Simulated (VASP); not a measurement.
# Bi2Se3 (R-3m) in VASP: single point with PBE+D3(BJ)

Aim: the single point of Bi2Se3 with PBE+D3(BJ).

Program: VASP 6.6.1. These are calculated values, not measurements. Logs are shortened: lines on timing, memory, paths and dates and some standing lists are left out, and cuts for length are marked.

**1. The cell of the first run**

It takes space group R-3m (No. 166, trigonal). The conventional cell has a = 4.145 Å, b = 4.145 Å, c = 28.436 Å, α = 90.00°, β = 90.00°, γ = 120.00°. Within 3.8 Å of Bi (site symmetry 3m) lie 6 Se at 2.86 to 3.07 Å. Se (site symmetry -3m) has 6 Bi at 3.07 Å and 12 Se at 4.14 to 4.23 Å within 4.3 Å. Se (site symmetry 3m) has 3 Bi at 2.86 Å and 3 Se at 3.45 Å within 3.8 Å.

**2. Single point, PBE+D3(BJ)**

INCAR

```
  PREC = Accurate
  ENCUT = 520
  EDIFF = 1E-6
  ISMEAR = 0
  SIGMA = 0.01
  LREAL = False
  LASPH = True
  NELM = 100
  ALGO = Normal
  ISIF = 2
  LWAVE = False
  LCHARG = False
  GGA = PE
  IVDW = 12
  NBANDS = 32
```

KPOINTS

```
regular mesh
0
Gamma
  8 8 8
```

POSCAR

```
Bi2Se3
1.0
    2.0722902595      1.1964373391      9.4788079992
   -2.0722902595      1.1964373391      9.4788079992
    0.0000000000     -2.3928746783      9.4788079992
Bi Se
2 3
Direct
    0.4008962951      0.4008962951      0.4008962951
    0.5991037049      0.5991037049      0.5991037049
    0.0000000000      0.0000000000      0.0000000000
    0.2104738156      0.2104738156      0.2104738156
    0.7895261844      0.7895261844      0.7895261844
```

Potentials or basis: VASP PAW PBE potentials, release 64 (Bi_d, Se).

Started as:

```sh
> cat potpaw_PBE.64/Bi_d/POTCAR potpaw_PBE.64/Se/POTCAR > POTCAR
> mpirun -np 1 vasp_std > vasp.out
```

OUTCAR:

```text
PREC = Accurate
   ENCUT = 520
   EDIFF = 1E-6
   ISMEAR = 0
   LREAL = False
   LASPH = True
   NELM = 100
   ISIF = 2
   GGA = PE
   IVDW = 12
 IVDW          = 12

 ion  position               nearest neighbor table
   1  0.401  0.401  0.401-   5 2.86   5 2.86   5 2.86   3 3.07   3 3.07   3 3.07
   2  0.599  0.599  0.599-   4 2.86   4 2.86   4 2.86   3 3.07   3 3.07   3 3.07
   3  0.000  0.000  0.000-   2 3.07   1 3.07   2 3.07   2 3.07   1 3.07   1 3.07
   4  0.210  0.210  0.210-   2 2.86   2 2.86   2 2.86
   5  0.790  0.790  0.790-   1 2.86   1 2.86   1 2.86

  LATTYP: Found a trigonal (rhomboedric) cell.
 ALAT       =     9.7761776944
 COS(alpha) =     0.9101345003

  Lattice vectors:

 A1 = (   2.0722902595,   1.1964373391,   9.4788079992)
 A2 = (  -2.0722902595,   1.1964373391,   9.4788079992)
 A3 = (   0.0000000000,  -2.3928746783,   9.4788079992)

Analysis of symmetry for initial positions (statically):
=====================================================================
 Subroutine PRICEL returns:
 Original cell was already a primitive cell.

 Routine SETGRP: Setting up the symmetry group for a
 trigonal (rhombohedral) supercell.

 Subroutine GETGRP returns: Found 12 space group operations
 (whereof 12 operations were pure point group operations)
 out of a pool of 12 trial point group operations.

The static configuration has the point symmetry D_3d.

Analysis of symmetry for dynamics (positions and initial velocities):
=====================================================================
 Subroutine PRICEL returns:
 Original cell was already a primitive cell.

 Routine SETGRP: Setting up the symmetry group for a
 trigonal (rhombohedral) supercell.

 Subroutine GETGRP returns: Found 12 space group operations
 (whereof 12 operations were pure point group operations)
 out of a pool of 12 trial point group operations.

The dynamic configuration has the point symmetry D_3d.

 Subroutine INISYM returns: Found 12 space group operations
 (whereof 12 operations are pure point group operations),
 and found     1 'primitive' translations

----------------------------------------------------------------------------------------

                                     Primitive cell

  volume of cell :     141.0086

  direct lattice vectors                    reciprocal lattice vectors
     2.072290259  1.196437339  9.478807999     0.241278941  0.139302462  0.035166166
    -2.072290259  1.196437339  9.478807999    -0.241278941  0.139302462  0.035166166
     0.000000000 -2.392874678  9.478807999     0.000000000 -0.278604923  0.035166166

  length of vectors
     9.776177694  9.776177694  9.776177694     0.280815531  0.280815531  0.280815531

  position of ions in fractional coordinates (direct lattice)
     0.400896295  0.400896295  0.400896295
     0.599103705  0.599103705  0.599103705
     0.000000000  0.000000000  0.000000000
     0.210473816  0.210473816  0.210473816
     0.789526184  0.789526184  0.789526184

  ion indices of the primitive-cell ions
   primitive index   ion index
                 1           1
                 2           2
                 3           3
                 4           4
                 5           5

----------------------------------------------------------------------------------------

 KPOINTS: regular mesh

Automatic generation of k-mesh.
 Grid dimensions read from file:
 generate k-points for:    8    8    8

 Generating k-lattice:

  Cartesian coordinates                     Fractional coordinates (reciprocal lattice)
     0.030159868  0.017412808  0.004395771     0.125000000  0.000000000  0.000000000
    -0.030159868  0.017412808  0.004395771     0.000000000  0.125000000  0.000000000
     0.000000000 -0.034825615  0.004395771     0.000000000  0.000000000  0.125000000

  Length of vectors
     0.035101941  0.035101941  0.035101941

  Shift w.r.t. Gamma in fractional coordinates (k-lattice)
     0.000000000  0.000000000  0.000000000

 Subroutine IBZKPT returns following result:
 ===========================================

 Found     65 irreducible k-points:

 Following reciprocal coordinates:
            Coordinates               Weight
  0.000000  0.000000  0.000000      1.000000
  0.125000  0.000000  0.000000      6.000000
  0.250000  0.000000  0.000000      6.000000
  0.375000  0.000000  0.000000      6.000000
  0.500000  0.000000  0.000000      3.000000
  0.125000  0.125000  0.000000      6.000000
[... 16 lines left out ...]
  0.250000  0.125000  0.125000      6.000000
  0.375000  0.125000  0.125000      6.000000
 [... further k-points ...]
   k-points           NKPTS =     65   k-points in BZ     NKDIM =     65   number of bands    NBANDS=     32
   number of dos      NEDOS =    301   number of ions     NIONS =      5
   total plane-waves  NPLWV = 512000
   dimension x,y,z NGX =    80 NGY =   80 NGZ =   80
   dimension x,y,z NGXF=   160 NGYF=  160 NGZF=  160
   ions per type =               2   3
   NGX,Y,Z   is equivalent  to a cutoff of  13.60, 13.60, 13.60 a.u.
   NGXF,Y,Z  is equivalent  to a cutoff of  27.21, 27.21, 27.21 a.u.
 SYSTEM =  unknown system
   PREC   = accura    normal or accurate (medium, high low for compatibility)
   ISTART =      0    job   : 0-new  1-cont  2-samecut
   ICHARG =      2    charge: 1-file 2-atom 10-const
   ISPIN  =      1    spin polarized calculation?
   LNONCOLLINEAR =      F non collinear calculations
   LSORBIT =      F    spin-orbit coupling
   LASPH  =      T    aspherical Exc in radial PAW
   ENCUT  =  520.0 eV  38.22 Ry    6.18 a.u.  18.18 18.18 18.18*2*pi/ulx,y,z
   NELM   =    100;   NELMIN=  2; NELMDL= -5     # of ELM steps
   EDIFF  = 0.1E-05   stopping-criterion for ELM
   LREAL  =      F    real-space projection
   EDIFFG = 0.1E-04   stopping-criterion for IOM
   NSW    =      0    number of steps for IOM
   IBRION =     -1    ionic relax: 0-MD 1-quasi-New 2-CG
   NFREE  =      0    steps in history (QN), initial steepest desc. (CG)
   ISIF   =      2    stress and relaxation
   ISYM   =      2    0-nonsym 1-usesym 2-fastsym
   POTIM  = 0.5000    time-step for ionic-motion
   TEBEG  =    0.0;   TEEND  =   0.0 temperature during run
   PSTRESS=    0.0 pullay stress
   NELECT =      48.0000    total number of electrons
   NUPDOWN=      -1.0000    fix difference up-down
   EMIN   =  10.00;   EMAX   =-10.00  energy-range for DOS
   EFERMI =   0.00;   METHOD = LEGACY
   ISMEAR =     0;   SIGMA  =   0.01  broadening in eV -4-tet -1-fermi 0-gaus
   EFERMI_NEDOS =   21; number of points for ismear=-14 and -15
   IALGO  =     38    algorithm
   IMIX   =      4    mixing-type and parameters
     AMIX     =   0.40;   BMIX     =  1.00
     AMIX_MAG =   1.60;   BMIX_MAG =  1.00
  volume/ion in A,a.u.               =      28.20       190.31
  Fermi-wavevector in a.u.,A,eV,Ry     =   1.143072  2.160092 17.777542  1.306612
  Thomas-Fermi vector in A             =   2.279768
   LORBIT       =      0    0 simple, 1 ext, 2 COOP (PROOUT), +10 PAW based schemes
   GGA     = PE    functional components
   LHFCALC =     F    Hartree Fock is set to
   AEXX    =    0.0000 exact exchange contribution
   IVDW    =    12    specifies the selected vdW correction
   LEPSILON=     F    determine dielectric tensor
   LRPA    =     F    only Hartree local field effects (RPA)
 non-spin polarized calculation
 Gauss-broadening in eV      SIGMA  =   0.01
  energy-cutoff  :      520.00
  volume of cell :      141.01
 maximum number of plane-waves:      3839
 NGX is ok and might be reduce to    80

 number of electron      47.9999995 magnetization

 Free energy of the ion-electron system (eV)
  ---------------------------------------------------
  ext. energy  EPLUGINS =         0.00000000
  ---------------------------------------------------
  free energy    TOTEN  =       -20.14678664 eV

  energy without entropy =      -20.14678664  energy(sigma->0) =      -20.14678664

 E-fermi :   5.2038     XC(G=0):  -9.5375

 val. band max:        5.0862757383   @ k =   0.0000   0.0000   0.0000
 cond. band min:       5.2437020861   @ k =   0.0000   0.0000   0.0000
 fundamental gap:      0.1574263478
 Fermi energy:         5.2037985158

 k-point     1 :       0.0000    0.0000    0.0000
  band No.  band energies     occupation
      1     -18.0897      2.00000
      2     -18.0897      2.00000
      3     -18.0879      2.00000
      4     -18.0879      2.00000
      5     -18.0823      2.00000
      6     -18.0797      2.00000
[... 24 lines left out ...]
     31      10.8611      0.00000
     32      12.0059      0.00000

 k-point     2 :       0.1250    0.0000    0.0000
  band No.  band energies     occupation
      1     -18.0918      2.00000
      2     -18.0896      2.00000
      3     -18.0861      2.00000
      4     -18.0843      2.00000
      5     -18.0800      2.00000
      6     -18.0775      2.00000
[... 24 lines left out ...]
     31      10.4622      0.00000
     32      11.0576      0.00000

 k-point     3 :       0.2500    0.0000    0.0000
  band No.  band energies     occupation
      1     -18.0982      2.00000
      2     -18.0948      2.00000
      3     -18.0795      2.00000
      4     -18.0786      2.00000
      5     -18.0767      2.00000
      6     -18.0749      2.00000
[... 24 lines left out ...]
     31       9.5701      0.00000
     32      11.2838      0.00000

 k-point     4 :       0.3750    0.0000    0.0000
  band No.  band energies     occupation
      1     -18.1056      2.00000
      2     -18.1009      2.00000
      3     -18.0835      2.00000
      4     -18.0785      2.00000
      5     -18.0772      2.00000
      6     -18.0731      2.00000
[... 654 lines left out ...]
     31      10.8586      0.00000
     32      11.8130      0.00000

 k-point    23 :       0.2500    0.1250    0.1250
  band No.  band energies     occupation
      1     -18.0918      2.00000
      2     -18.0896      2.00000
      3     -18.0861      2.00000
      4     -18.0843      2.00000
      5     -18.0800      2.00000
      6     -18.0775      2.00000
[... 24 lines left out ...]
     31      10.4206      0.00000
     32      11.2577      0.00000

 k-point    24 :       0.3750    0.1250    0.1250
  band No.  band energies     occupation
      1     -18.0981      2.00000
      2     -18.0948      2.00000
      3     -18.0795      2.00000
      4     -18.0786      2.00000
      5     -18.0767      2.00000
      6     -18.0749      2.00000
[... 24 lines left out ...]
     31       9.6635      0.00000
     32      11.3451      0.00000

 [... further k-points ...]

------------------------ aborting loop because EDIFF is reached ----------------------------------------

 Edisp (eV)   -2.01561

 E8    (eV) :    -0.9121

  FORCE on cell =-STRESS in cart. coord.  units (eV):
  Direction    XX          YY          ZZ          XY          YZ          ZX
  --------------------------------------------------------------------------------------
  -------------------------------------------------------------------------------------
  Total       0.01776     0.01776     0.01734     0.00000    -0.00000     0.00000
  in kB       0.20183     0.20183     0.19700     0.00000    -0.00000     0.00000
  external pressure =        0.20 kB  Pullay stress =        0.00 kB

 VOLUME and BASIS-vectors are now :
 -----------------------------------------------------------------------------
  energy-cutoff  :      520.00
  volume of cell :      141.01
      direct lattice vectors                 reciprocal lattice vectors
     2.072290259  1.196437339  9.478807999     0.241278941  0.139302462  0.035166166
    -2.072290259  1.196437339  9.478807999    -0.241278941  0.139302462  0.035166166
     0.000000000 -2.392874678  9.478807999     0.000000000 -0.278604923  0.035166166

 POSITION                                       TOTAL-FORCE (eV/Angst)
 -----------------------------------------------------------------------------------
      0.00000     -0.00000     11.40006         0.000000      0.000000     -0.009522
      0.00000     -0.00000     17.03637         0.000000     -0.000000      0.009522
      0.00000      0.00000      0.00000         0.000000     -0.000000      0.000000
      0.00000     -0.00000      5.98512         0.000000      0.000000     -0.011645
      0.00000     -0.00000     22.45130         0.000000     -0.000000      0.011645
 -----------------------------------------------------------------------------------
    total drift:                               -0.000000     -0.000000      0.000000

  FREE ENERGIE OF THE ION-ELECTRON SYSTEM (eV)
  ---------------------------------------------------
  free  energy   TOTEN  =       -22.1624008170 eV

  energy  without entropy=      -22.1624008170  energy(sigma->0) =      -22.16240082
```

It took 34 min on 1 thread of Intel Xeon Platinum 8259CL at 2.50GHz (Skylake/Cascade Lake), shared host; peak memory 1 GiB.

What came out:

```yaml
Free_energy: -22.1624 eV
Pressure: 0.0 GPa
Largest_force: 0.012 eV/Å
Band_gap_on_the_k_mesh: 0.16 eV
Dispersion_energy_per_atom: -0.403 eV
```

Forces in eV/Å, atoms in the order of the input:
```
Bi   0.000  0.000 -0.010
Bi   0.000  0.000  0.010
Se   0.000  0.000  0.000
Se   0.000  0.000 -0.012
Se   0.000  0.000  0.012
```

Caveat: spin-orbit coupling is left out, which moves the levels of the heavy elements. A k mesh can miss the band edges.
